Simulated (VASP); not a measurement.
# Pb (Fm-3m) in VASP: further runs

Runs on Pb. Level: PBEsol. Tasks: single point, relaxation of cell and atoms.

All numbers are computed with VASP 6.6.1; they aren't measurements. Logs are shortened: lines on timing, memory, paths and dates and some standing lists are left out, and cuts for length are marked.

## Step 1: The cell of the first run

It takes space group Fm-3m (No. 225, cubic). The conventional cell has a = 4.930 Å, b = 4.930 Å, c = 4.930 Å, α = 90.00°, β = 90.00°, γ = 90.00°. Pb (site symmetry m-3m) has 12 Pb at 3.49 Å within 4.6 Å.

## Step 2: Single point, PBEsol

Input file INCAR:

```
SYSTEM = Pb
ALGO = Normal ; EDIFF = 1E-6
ENCUT = 500 ; GGA = PS
GGA_COMPAT = .FALSE. ; ISIF = 2
ISMEAR = 1 ; LASPH = .TRUE.
LCHARG = .FALSE. ; LREAL = .FALSE.
LWAVE = .FALSE. ; NBANDS = 13
NELM = 120 ; PREC = Accurate
SIGMA = 0.1
```

Input file KPOINTS:

```
k-points
0
G
  18 18 18
  0 0 0
```

Input file POSCAR:

```
Pb
1.0
    0.0000000000      2.4651801445      2.4651801445
    2.4651801445      0.0000000000      2.4651801445
    2.4651801445      2.4651801445      0.0000000000
Pb
1
Direct
    0.0000000000      0.0000000000      0.0000000000
```

Potentials or basis: VASP PAW PBE potentials, release 64 (Pb_d).

On the command line:

```
cat potpaw_PBE.64/Pb_d/POTCAR > POTCAR
mpirun -np 1 vasp_std > vasp.out
```

OUTCAR:

```text
SYSTEM = Pb
   EDIFF = 1E-6
   ENCUT = 500
   GGA = PS
   ISIF = 2
   ISMEAR = 1
   LASPH = .TRUE.
   LREAL = .FALSE.
   NELM = 120
   PREC = Accurate

 ion  position               nearest neighbor table
   1  0.000  0.000  0.000-

  LATTYP: Found a face centered cubic cell.
 ALAT       =     4.9303602890

  Lattice vectors:

 A1 = (   0.0000000000,   2.4651801445,   2.4651801445)
 A2 = (   2.4651801445,   0.0000000000,   2.4651801445)
 A3 = (   2.4651801445,   2.4651801445,   0.0000000000)

Analysis of symmetry for initial positions (statically):
=====================================================================
 Subroutine PRICEL returns:
 Original cell was already a primitive cell.

 Routine SETGRP: Setting up the symmetry group for a
 face centered cubic supercell.

 Subroutine GETGRP returns: Found 48 space group operations
 (whereof 48 operations were pure point group operations)
 out of a pool of 48 trial point group operations.

The static configuration has the point symmetry O_h .

Analysis of symmetry for dynamics (positions and initial velocities):
=====================================================================
 Subroutine PRICEL returns:
 Original cell was already a primitive cell.

 Routine SETGRP: Setting up the symmetry group for a
 face centered cubic supercell.

 Subroutine GETGRP returns: Found 48 space group operations
 (whereof 48 operations were pure point group operations)
 out of a pool of 48 trial point group operations.

The dynamic configuration has the point symmetry O_h .

 Subroutine INISYM returns: Found 48 space group operations
 (whereof 48 operations are pure point group operations),
 and found     1 'primitive' translations

----------------------------------------------------------------------------------------

                                     Primitive cell

  volume of cell :      29.9624

  direct lattice vectors                    reciprocal lattice vectors
     0.000000000  2.465180145  2.465180145    -0.202824934  0.202824934  0.202824934
     2.465180145  0.000000000  2.465180145     0.202824934 -0.202824934  0.202824934
     2.465180145  2.465180145  0.000000000     0.202824934  0.202824934 -0.202824934

  length of vectors
     3.486291194  3.486291194  3.486291194     0.351303091  0.351303091  0.351303091

  position of ions in fractional coordinates (direct lattice)
     0.000000000  0.000000000  0.000000000

  ion indices of the primitive-cell ions
   primitive index   ion index
                 1           1

----------------------------------------------------------------------------------------

 KPOINTS: k-points

Automatic generation of k-mesh.
 Grid dimensions read from file:
 generate k-points for:   18   18   18

 Generating k-lattice:

  Cartesian coordinates                     Fractional coordinates (reciprocal lattice)
    -0.011268052  0.011268052  0.011268052     0.055555556  0.000000000  0.000000000
     0.011268052 -0.011268052  0.011268052     0.000000000  0.055555556  0.000000000
     0.011268052  0.011268052 -0.011268052     0.000000000  0.000000000  0.055555556

  Length of vectors
     0.019516838  0.019516838  0.019516838

  Shift w.r.t. Gamma in fractional coordinates (k-lattice)
     0.000000000  0.000000000  0.000000000

 Subroutine IBZKPT returns following result:
 ===========================================

 Found    195 irreducible k-points:

 Following reciprocal coordinates:
            Coordinates               Weight
  0.000000  0.000000  0.000000      1.000000
  0.055556  0.000000  0.000000      8.000000
  0.111111  0.000000  0.000000      8.000000
  0.166667  0.000000  0.000000      8.000000
  0.222222  0.000000  0.000000      8.000000
  0.277778  0.000000  0.000000      8.000000
[... 16 lines left out ...]
 -0.277778  0.055556  0.000000     24.000000
 -0.222222  0.055556  0.000000     24.000000
 [... further k-points ...]
   k-points           NKPTS =    195   k-points in BZ     NKDIM =    195   number of bands    NBANDS=     13
   number of dos      NEDOS =    301   number of ions     NIONS =      1
   total plane-waves  NPLWV =  21952
   dimension x,y,z NGX =    28 NGY =   28 NGZ =   28
   dimension x,y,z NGXF=    56 NGYF=   56 NGZF=   56
   ions per type =               1
   NGX,Y,Z   is equivalent  to a cutoff of  13.35, 13.35, 13.35 a.u.
   NGXF,Y,Z  is equivalent  to a cutoff of  26.70, 26.70, 26.70 a.u.
 SYSTEM =  Pb
   PREC   = accura    normal or accurate (medium, high low for compatibility)
   ISTART =      0    job   : 0-new  1-cont  2-samecut
   ICHARG =      2    charge: 1-file 2-atom 10-const
   ISPIN  =      1    spin polarized calculation?
   LNONCOLLINEAR =      F non collinear calculations
   LSORBIT =      F    spin-orbit coupling
   LASPH  =      T    aspherical Exc in radial PAW
   ENCUT  =  500.0 eV  36.75 Ry    6.06 a.u.   6.36  6.36  6.36*2*pi/ulx,y,z
   NELM   =    120;   NELMIN=  2; NELMDL= -5     # of ELM steps
   EDIFF  = 0.1E-05   stopping-criterion for ELM
   LREAL  =      F    real-space projection
   EDIFFG = 0.1E-04   stopping-criterion for IOM
   NSW    =      0    number of steps for IOM
   IBRION =     -1    ionic relax: 0-MD 1-quasi-New 2-CG
   NFREE  =      0    steps in history (QN), initial steepest desc. (CG)
   ISIF   =      2    stress and relaxation
   ISYM   =      2    0-nonsym 1-usesym 2-fastsym
   POTIM  = 0.5000    time-step for ionic-motion
   TEBEG  =    0.0;   TEEND  =   0.0 temperature during run
   PSTRESS=    0.0 pullay stress
   NELECT =      14.0000    total number of electrons
   NUPDOWN=      -1.0000    fix difference up-down
   EMIN   =  10.00;   EMAX   =-10.00  energy-range for DOS
   EFERMI =   0.00;   METHOD = LEGACY
   ISMEAR =     1;   SIGMA  =   0.10  broadening in eV -4-tet -1-fermi 0-gaus
   EFERMI_NEDOS =   21; number of points for ismear=-14 and -15
   IALGO  =     38    algorithm
   IMIX   =      4    mixing-type and parameters
     AMIX     =   0.40;   BMIX     =  1.00
     AMIX_MAG =   1.60;   BMIX_MAG =  1.00
  volume/ion in A,a.u.               =      29.96       202.20
  Fermi-wavevector in a.u.,A,eV,Ry     =   1.270356  2.400625 21.957149  1.613805
  Thomas-Fermi vector in A             =   2.403348
   LORBIT       =      0    0 simple, 1 ext, 2 COOP (PROOUT), +10 PAW based schemes
   GGA     = PS    functional components
   LHFCALC =     F    Hartree Fock is set to
   AEXX    =    0.0000 exact exchange contribution
   IVDW    =     0    specifies the selected vdW correction
   LEPSILON=     F    determine dielectric tensor
   LRPA    =     F    only Hartree local field effects (RPA)
 non-spin polarized calculation
 Methfessel and Paxton  Order N= 1 SIGMA  =   0.10
  energy-cutoff  :      500.00
  volume of cell :       29.96
 maximum number of plane-waves:       778
 NGX is ok and might be reduce to    28

 number of electron      13.9999999 magnetization

 Free energy of the ion-electron system (eV)
  ---------------------------------------------------
  ext. energy  EPLUGINS =         0.00000000
  ---------------------------------------------------
  free energy    TOTEN  =        -3.99493366 eV

  energy without entropy =       -3.99383732  energy(sigma->0) =       -3.99456821

 E-fermi :   7.2762     XC(G=0): -10.3988

 val. band max:        7.2756022106   @ k =  -0.2778   0.2778   0.0556
 cond. band min:       7.2905213723   @ k =  -0.3889   0.4444   0.1111
 fundamental gap:      0.0149191617
 Fermi energy:         7.2762451097

 k-point     1 :       0.0000    0.0000    0.0000
  band No.  band energies     occupation
      1      -9.7622      2.00000
      2      -9.7622      2.00000
      3      -9.7622      2.00000
      4      -9.6155      2.00000
      5      -9.6155      2.00000
      6      -4.6154      2.00000
      7      14.7407      0.00000
      8      14.7407      0.00000
      9      14.7407      0.00000
     10      17.0067      0.00000
     11      18.7037      0.00000
     12      19.8023      0.00000
     13      19.8023      0.00000

 k-point     2 :       0.0556    0.0000    0.0000
  band No.  band energies     occupation
      1      -9.7624      2.00000
      2      -9.7574      2.00000
      3      -9.7574      2.00000
      4      -9.6159      2.00000
      5      -9.6159      2.00000
      6      -4.5552      2.00000
      7      13.9499      0.00000
      8      14.6633      0.00000
      9      14.6633      0.00000
     10      16.8504      0.00000
     11      19.0682      0.00000
     12      19.9391      0.00000
     13      19.9391      0.00000

 k-point     3 :       0.1111    0.0000    0.0000
  band No.  band energies     occupation
      1      -9.7631      2.00000
      2      -9.7450      2.00000
      3      -9.7450      2.00000
      4      -9.6157      2.00000
      5      -9.6157      2.00000
      6      -4.3744      2.00000
      7      12.3419      0.00000
      8      14.4546      0.00000
      9      14.4546      0.00000
     10      16.6319      0.00000
     11      19.6551      0.00000
     12      20.3141      0.00000
     13      20.3141      0.00000
[... 305 lines left out ...]
 k-point    23 :      -0.2778    0.0556    0.0000
  band No.  band energies     occupation
      1      -9.7753      2.00000
      2      -9.7280      2.00000
      3      -9.7240      2.00000
      4      -9.5715      2.00000
      5      -9.5380      2.00000
      6      -2.8672      2.00000
      7       6.7081      2.00000
      8      12.4050      0.00000
      9      13.8325      0.00000
     10      16.5780      0.00000
     11      17.8430      0.00000
     12      18.9718      0.00000
     13      20.4460      0.00000

 k-point    24 :      -0.2222    0.0556    0.0000
  band No.  band energies     occupation
      1      -9.7708      2.00000
      2      -9.7218      2.00000
      3      -9.7192      2.00000
      4      -9.6033      2.00000
      5      -9.5668      2.00000
      6      -3.4337      2.00000
      7       8.3011     -0.00000
      8      12.6524      0.00000
      9      14.2199      0.00000
     10      16.6752      0.00000
     11      18.4056      0.00000
     12      19.3228      0.00000
     13      20.9933      0.00000

 [... further k-points ...]

------------------------ aborting loop because EDIFF is reached ----------------------------------------

  FORCE on cell =-STRESS in cart. coord.  units (eV):
  Direction    XX          YY          ZZ          XY          YZ          ZX
  --------------------------------------------------------------------------------------
  -------------------------------------------------------------------------------------
  Total       -0.0116028     -0.0116028     -0.0116028     -0.0000000      0.0000000      0.0000000
  in kB       -0.6204361     -0.6204361     -0.6204361     -0.0000000      0.0000000      0.0000000
  external PRESSURE =      -0.6204361 kB  Pullay stress =       0.0000000 kB

 VOLUME and BASIS-vectors are now :
 -----------------------------------------------------------------------------
  energy-cutoff  :      500.00
  volume of cell :       29.96
      direct lattice vectors                 reciprocal lattice vectors
     0.000000000  2.465180145  2.465180145    -0.202824934  0.202824934  0.202824934
     2.465180145  0.000000000  2.465180145     0.202824934 -0.202824934  0.202824934
     2.465180145  2.465180145  0.000000000     0.202824934  0.202824934 -0.202824934

 POSITION                                       TOTAL-FORCE (eV/Angst)
 -----------------------------------------------------------------------------------
      0.00000      0.00000      0.00000         0.000000     -0.000000      0.000000
 -----------------------------------------------------------------------------------
    total drift:                               -0.000000     -0.000000     -0.000000

  FREE ENERGIE OF THE ION-ELECTRON SYSTEM (eV)
  ---------------------------------------------------
  free  energy   TOTEN  =        -3.9949336611 eV

  energy  without entropy=       -3.9938373210  energy(sigma->0) =       -3.99456821
```

Run time: 59 s. Hardware: 1 thread of Intel Xeon 8481C, shared host; peak memory 0.2 GiB.

What came out:

* Free energy: -3.9949 eV
* Pressure: -0.1 GPa
* Band gap on the k mesh: zero (bands 7 and 8 overlap by 9.09 eV)

Caveat: the PAW data sets were made with another functional, which shifts forces and pressure a little; spin-orbit coupling is left out, which moves the levels of the heavy elements.

## Step 3: Relaxation of cell and atoms, PBEsol

This run uses another cell than the first one, of 30.32 Å³/atom.

Input file INCAR:

```
SYSTEM = Pb
PREC = Accurate ; ENCUT = 500
EDIFF = 1E-7 ; ISMEAR = 1
SIGMA = 0.1 ; LREAL = .FALSE.
LASPH = .TRUE. ; NELM = 120
ALGO = Normal ; ISIF = 3
LWAVE = .FALSE. ; LCHARG = .FALSE.
GGA = PS ; IBRION = 2
NSW = 80 ; EDIFFG = -0.01
GGA_COMPAT = .FALSE. ; NELMIN = 4
```

Input file KPOINTS:

```
regular mesh
0
G
  18 18 18
  0 0 0
```

Input file POSCAR:

```
Pb
1.0
    0.0000000000      2.4750200000      2.4750200000
    2.4750200000      0.0000000000      2.4750200000
    2.4750200000      2.4750200000      0.0000000000
Pb
1
Direct
    0.0000000000      0.0000000000      0.0000000000
```

Potentials or basis: VASP PAW PBE potentials, release 64 (Pb_d).

On the command line:

```
cat potpaw_PBE.64/Pb_d/POTCAR > POTCAR
mpirun -np 1 vasp_std > vasp.out
```

It took 2 min on 1 thread of Intel Xeon 8481C, shared host; peak memory 0.21 GiB.

It converged, with:

```
Free energy                           : -3.9951 eV
Relaxed volume                        : 29.93 Å³/atom
Relaxed cell                          : a = 3.485 Å, b = 3.485 Å, c = 3.485 Å, α = 60.00°, β = 60.00°, γ = 60.00°
Space group after relaxing (to 0.1 Å) : Fm-3m (No. 225)
Energy gained by relaxing             : 0.7 meV/atom
Ionic steps                           : 3
Pressure after relaxing               : 0.0 GPa
Band gap on the k mesh                : zero (bands 7 and 8 overlap by 9.10 eV)
```

Step by step:
| step | energy change (eV) | largest force (eV/Å) | pressure (GPa) | volume (Å³) |
| --- | --- | --- | --- | --- |
| 1 | 0.0000 | 0.0000 | -0.59 | 30.32 |
| 2 | -0.0007 | 0.0000 | 0.15 | 29.83 |
| 3 | -0.0007 | 0.0000 | 0.00 | 29.93 |

Final structure:
```xyz
1
Lattice="0.0000 2.4643 2.4643 2.4643 0.0000 2.4643 2.4643 2.4643 0.0000" Properties=species:S:1:pos:R:3 pbc="T T T"
Pb    0.0000    0.0000    0.0000
```

Levels at points of the mesh, in eV from the Fermi level:
```csv
k point,band 5,band 6,band 7,band 8,band 9,band 10
"(0.00, 0.00, 0.00)",-16.89,-11.90,7.47,7.47,7.47,9.73
"(0.50, 0.00, 0.00)",-16.75,-8.19,-4.33,5.60,5.60,9.20
"(0.50, 0.50, 0.00)",-16.72,-6.75,-3.38,2.01,2.01,5.36
```

Caveat: the PAW data sets were made with another functional, which shifts forces and pressure a little; spin-orbit coupling is left out, which moves the levels of the heavy elements.
